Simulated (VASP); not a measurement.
Write the native input for VASP 6.6.1 that does the following.

| Item | Value |
| --- | --- |
| Task | relaxation of cell and atoms |
| Functional | LDA |
| Potentials or basis | VASP PAW LDA potentials, release 64 (Ru_pv) |
| Cutoff | 600 eV |
| k mesh | 20 × 20 × 12 |
| Occupations | fermi-dirac, width 0.1 eV |
| Spin | no spin polarisation |
| Target pressure | 4 GPa |
| Dipole correction | no |
| Further INCAR settings | ALGO = Normal; EDIFF = 1e-06; IBRION = 2; EDIFFG = -0.002; NSW = 100; ISIF = 3 |

The structure of Ru lies in POSCAR:

```
Ru
1.0
    2.6760604822      0.0000000000      0.0000000000
   -1.3380302411      2.3175363597      0.0000000000
    0.0000000000      0.0000000000      4.2225954752
Ru
2
Direct
    0.3333333333      0.6666666667      0.2500000000
    0.6666666667      0.3333333333      0.7500000000
```

The input as run:

INCAR

```
SYSTEM = Ru
  ALGO = Normal
  EDIFF = 1E-6
  EDIFFG = -0.002
  ENCUT = 600
  IBRION = 2
  ISIF = 3
  ISMEAR = -1
  LASPH = .TRUE.
  LCHARG = .FALSE.
  LREAL = .FALSE.
  LWAVE = .FALSE.
  NELM = 80
  NSW = 100
  PREC = Accurate
  PSTRESS = 40.0
  SIGMA = 0.1
```

KPOINTS

```
k-points
0
G
  20 20 12
  0 0 0
```

Potentials or basis: VASP PAW LDA potentials, release 64 (Ru_pv).

Run with:

```sh
$ cat potpaw_LDA.64/Ru_pv/POTCAR > POTCAR
$ mpirun -np 1 vasp_std > vasp.out
```

Results of the run:

```json
{
 "Relaxed volume": "12.99 Å³/atom",
 "Relaxed cell": "a = 2.668 Å, b = 2.668 Å, c = 4.213 Å, α = 90.00°, β = 90.00°, γ = 120.00°",
 "Space group after relaxing (to 0.1 Å)": "P6_3/mmc (No. 194)",
 "Energy change on relaxing (the run minimises the enthalpy)": "+1.6 meV/atom",
 "Ionic steps": "15",
 "Pressure after relaxing": "4.0 GPa",
 "Band gap on the k mesh": "zero (bands 14 and 15 overlap by 3.49 eV)"
}
```

Caveat: the cell is relaxed towards a set pressure, so the run minimises the enthalpy, not the energy.

Wall time 4.3 min on 1 thread of Intel(R) Xeon(R) 6975P-C (Granite Rapids) (shared host), peak memory 0.26 GiB.
